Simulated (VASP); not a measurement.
ZrO2:

```
Zr O
1.0
    -2.00695    2.00695    5.34753
     2.00695   -2.00695    5.34753
     2.00695    2.00695   -5.34753
Zr O
2 4
Direct
  0.75000 0.25000 0.50000
  0.00000 0.00000 0.00000
  0.54863 0.04863 0.50000
  0.79863 0.79863 0.00000
  0.20137 0.20137 0.00000
  0.95137 0.45137 0.50000
```

Base run:

```yaml
Program: VASP 6.6.1
Functional: PBEsol
Potentials_or_basis: VASP PAW PBE potentials, release 64 (Zr_sv, O)
Cutoff: 600 eV
k_mesh: 6 × 6 × 6
Occupations: gaussian, width 0.01 eV
Spin: no spin polarisation
```

Its results: band gap on the k mesh 3.87 eV (least direct gap 4.08 eV); pressure -2.0 GPa; largest force 0.043 eV/Å.

The run is repeated on the same cell with these changes: k mesh from 6 × 6 × 6, through Γ to 6 × 6 × 6, shifted; further incar settings from ALGO = Normal; EDIFF = 1e-06; NBANDS = 33 to ALGO = Normal; EDIFF = 1e-06; NBANDS = 33; ISYM = 0. What comes out?

Band gap on the k mesh 4.14 eV (least direct gap 4.36 eV); pressure -2.0 GPa; largest force 0.044 eV/Å.

Caveats: the PAW data sets were made with another functional, which shifts forces and pressure a little; a shifted mesh leaves out Γ, where band edges can lie (at least some runs).

A k mesh can miss the band edges.

Of two timed runs behind this (PBEsol single point; inputs of 6 atoms), the shorter took 4.6 min of wall time and the longer 29 min, on one MPI rank of Intel Xeon 8259CL. Launch command: `mpirun -np 1 vasp_std > vasp.out`. The hosts were shared, so the times are rough.
